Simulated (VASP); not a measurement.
Here is a VASP 6.6.1 calculation.

Contents of INCAR:

```
SYSTEM = MgS
PREC     = Accurate       ! precision mode
ENCUT    = 600            ! plane-wave cutoff, eV
EDIFF    = 1E-6           ! SCF threshold, eV
ISMEAR   = 0              ! smearing method
SIGMA    = 0.05           ! smearing width, eV
LREAL    = .False.        ! projectors in reciprocal space
LASPH    = .True.         ! aspherical terms in the spheres
NELM     = 120            ! most SCF steps
ALGO     = Normal         ! electronic algorithm
ISIF     = 2              ! what is computed and relaxed
LWAVE    = .False.        ! write WAVECAR
LCHARG   = .False.        ! write CHGCAR
GGA      = PS             ! functional
NBANDS   = 11             ! bands
GGA_COMPAT= .False.
```

The input KPOINTS:

```
Automatic mesh
0
Gamma
  8 8 8
  0 0 0
```

POSCAR

```
MgS
1.0
    0.0000000000      2.6016500000      2.7057160000
    2.6016500000      0.0000000000      2.7057160000
    2.6016500000      2.6016500000      0.0000000000
Mg S
1 1
Direct
    0.0000000000      0.0000000000      0.0000000000
    0.5000000000      0.5000000000      0.5000000000
```

Potentials or basis: VASP PAW PBE potentials, release 64 (Mg, S).

The run is started by

```sh
$ cat potpaw_PBE.64/Mg/POTCAR potpaw_PBE.64/S/POTCAR > POTCAR
$ mpirun -np 1 vasp_std > vasp.out
```

Problem. Predict the pressure.

Solution. -3.6 GPa.

Problem. Predict the band gap on the k mesh.

Solution. 2.47 eV (least direct gap 3.19 eV).

Stress tensor (GPa, compression positive):
```
-2.57  0.00  0.00
 0.00 -2.57  0.00
 0.00  0.00 -5.63
```

Caveat: the cell differs from its parent crystal (strain +0.000 along x and y, +0.040 along z); the cell stands under tension; the PAW data sets were made with another functional, which shifts forces and pressure a little. A k mesh can miss the band edges.

Cost: the PBEsol single point behind this (2 atoms in its input) took 28 s of wall time on one MPI rank of Intel Xeon (Emerald Rapids). The host was shared with other jobs, which can slow a run.
